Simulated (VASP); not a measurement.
Si2Mo, 3 atoms in the cell. It takes space group I4/mmm (No. 139, tetragonal). The conventional cell has a = 3.229 Å, b = 3.229 Å, c = 7.897 Å, α = 90.00°, β = 90.00°, γ = 90.00°. Si (site symmetry 4mm) has 9 Si at 2.60 to 3.23 Å and 5 Mo at 2.63 to 2.65 Å within 3.4 Å. Within 3.5 Å of Mo (site symmetry 4/mmm) lie 10 Si at 2.63 to 2.65 Å and 4 Mo at 3.23 Å. 

| Quantity | Value |
| --- | --- |
| Program | VASP 6.6.1 |
| Task | relaxation of shape and atoms at fixed volume |
| Functional | PBE |
| Dispersion | D4 |
| Potentials or basis | VASP PAW PBE potentials, release 64 (Si, Mo_sv) |
| Cutoff | 600 eV |
| k mesh | 10 × 10 × 10 |
| Occupations | gaussian, width 0.05 eV |
| Spin | no spin polarisation |
| Dipole correction | no |
| Further INCAR settings | ALGO = Normal; EDIFF = 1e-06; IBRION = 2; EDIFFG = -0.01; NSW = 60; ISIF = 4 |

Potentials or basis: VASP PAW PBE potentials, release 64 (Si, Mo_sv).

Command:

```sh
$ cat potpaw_PBE.64/Si/POTCAR potpaw_PBE.64/Mo_sv/POTCAR > POTCAR
$ mpirun -np 1 vasp_std > vasp.out
```

Hardware: 1 thread of Intel(R) Xeon(R) Platinum 8488C (Sapphire Rapids) (shared host).

Task: Estimate the wall time of this run.

Result: It took 2.5 min on 1 thread of Intel(R) Xeon(R) Platinum 8488C (Sapphire Rapids) (shared host), peak memory 0.25 GiB. Counts: scf iterations 36, k points 102, ion steps 7.
